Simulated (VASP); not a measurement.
# CoSi2: single point with PBEsol

Crystal: CoSi2.

```
CELL_PARAMETERS angstrom
0.00000 2.65625 2.65625
2.65625 0.00000 2.65625
2.65625 2.65625 0.00000
ATOMIC_POSITIONS crystal
Co 0.00000 0.00000 0.00000
Si 0.21235 0.28765 0.21235
Si 0.71235 0.78765 0.71235
```

This cell differs from its parent crystal: all Si atoms moved -0.200 Å, as atom 2 along Cartesian [0 1 0].

```
Program             : VASP 6.6.1
Task                : single point
Functional          : PBEsol
Potentials or basis : VASP PAW PBE potentials, release 64 (Co, Si)
Cutoff              : 520 eV
k mesh              : 16 × 16 × 16
Occupations         : gaussian, width 0.15 eV
Spin                : no spin polarisation
```

The pressure is 3.5 GPa, the largest force is 2.523 eV/Å and the band gap on the k mesh is zero (an odd number of electrons rules out a gap without spin polarisation).

Forces on the atoms (eV/Å):
```
Co   0.000 -2.523  0.000
Si   0.000  1.261  0.000
Si   0.000  1.261  0.000
```

Stress tensor (GPa, compression positive):
```
4.24 0.00 0.00
0.00 2.16 0.00
0.00 0.00 4.24
```

Levels at points of the mesh, in eV from the Fermi level:
| k point | band 6 | band 7 | band 8 | band 9 | band 10 | band 11 | band 12 | band 13 |
| --- | --- | --- | --- | --- | --- | --- | --- | --- |
| (0.00, 0.00, 0.00) | -2.03 | 0.90 | 2.94 | 2.94 | 3.53 | 3.69 | 3.93 | 3.93 |
| (0.50, 0.00, 0.00) | -1.90 | -1.76 | -0.39 | -0.31 | 2.39 | 3.48 | 3.82 | 4.49 |
| (0.50, 0.50, 0.00) | -2.18 | -2.04 | -1.95 | -1.44 | 1.62 | 2.85 | 8.58 | 9.76 |
| (0.50, 0.00, 0.50) | -1.95 | -1.95 | -1.93 | -1.50 | 1.60 | 2.82 | 8.73 | 9.77 |

Run time: 4.2 min on 1 thread of Intel Xeon 8259CL (shared host), peak memory 0.32 GiB.

Caveat: the cell differs from its parent crystal (all Si atoms moved -0.200 Å, as atom 2 along Cartesian [0 1 0]); the cell stands under pressure; the PAW data sets were made with another functional, which shifts forces and pressure a little; the run has no spin polarisation. Spin polarisation is off, so any magnetic state and its effect on volume and gap are missing.
